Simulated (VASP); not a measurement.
BN: single point with PBE+D3(BJ)

BN, a slab with vacuum:

```
B N
1.0
     2.51400    0.00000    0.00000
    -1.25700    2.17719    0.00000
     0.00000    0.00000   28.00000
B N
1 1
Direct
  0.33333 0.66667 0.51275
  0.66667 0.33333 0.48725
```

| Quantity | Value |
| --- | --- |
| Program | VASP 6.6.1 |
| Task | single point |
| Functional | PBE |
| Dispersion | D3(BJ) |
| Potentials or basis | VASP PAW PBE potentials, release 64 (B, N) |
| Cutoff | 520 eV |
| k mesh | 12 × 12 × 1 |
| Occupations | gaussian, width 0.02 eV |
| Spin | no spin polarisation |

```yaml
Largest_force: 9.826 eV/Å
Band_gap_on_the_k_mesh: zero (filled and empty bands touch)
Dispersion_energy_per_atom: -0.075 eV
```

Forces on the atoms (eV/Å):
```
B    0.000  0.000 -9.826
N    0.000  0.000  9.826
```

Levels at points of the mesh, in eV from the Fermi level:
```tsv
k point	band 1	band 2	band 3	band 4	band 5	band 6	band 7	band 8	band 9
(0.00, 0.00, 0.00)	-17.86	-6.74	-0.15	0.00	0.00	2.74	3.27	4.25	5.44
(0.50, 0.00, 0.00)	-14.43	-8.63	-2.62	-2.60	0.71	6.04	9.80	10.23	10.84
```

Run time: 35 s on 1 thread of Intel(R) Xeon(R) 6975P-C (Granite Rapids), on a shared host, peak memory 0.27 GiB.
